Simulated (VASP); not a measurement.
# Fe: single point with PBE

Fe:

```
Fe
1.0
     0.00000    1.77547    1.77547
     1.77547    0.00000    1.77547
     1.77547    1.77547    0.00000
Fe
1
Direct
  0.00000 0.00000 0.00000
```

This cell differs from its parent crystal: volume scaled by 1.06.

```
Program                : VASP 6.6.1
Task                   : single point
Functional             : PBE
Potentials or basis    : VASP PAW PBE potentials, release 64 (Fe)
Cutoff                 : 520 eV
k mesh                 : 18 × 18 × 18
Occupations            : fermi-dirac, width 0.05 eV
Spin                   : collinear spin, ferromagnetic start
Starting moments       : [3.0] μB
Dipole correction      : no
Further INCAR settings : ALGO = Normal; EDIFF = 1e-07; NBANDS = 14
```

```json
{
 "Pressure": "-9.9 GPa",
 "Net moment": "1.33 μB per cell",
 "Site moments": "Fe +1.32 μB",
 "Valence electrons inside the program's atomic spheres": "Fe 7.29"
}
```

Levels at points of the mesh, in eV from the Fermi level:
Spin up:
```
           k point  band 3  band 4  band 5  band 6  band 7  band 8
(0.00, 0.00, 0.00)   -1.92   -1.92   -0.98   -0.98   22.57   27.19
(0.50, 0.00, 0.00)   -2.22    0.07    0.18    0.18    7.10   21.17
(0.50, 0.50, 0.00)   -0.11    0.56    0.56    2.89   10.28   15.08
```
Spin down:
```csv
k point,band 1,band 2,band 3,band 4,band 5,band 6
"(0.00, 0.00, 0.00)",-8.36,-0.92,-0.92,-0.92,0.93,0.93
"(0.50, 0.00, 0.00)",-4.10,-0.79,-0.79,0.15,1.66,1.66
"(0.50, 0.50, 0.00)",-3.82,-3.31,1.71,1.71,1.89,3.00
```

Wall time 59 s on 1 thread of Intel(R) Xeon(R) Platinum 8124M CPU @ 3.00GHz (Skylake/Cascade Lake), on a shared host, peak memory 0.17 GiB.
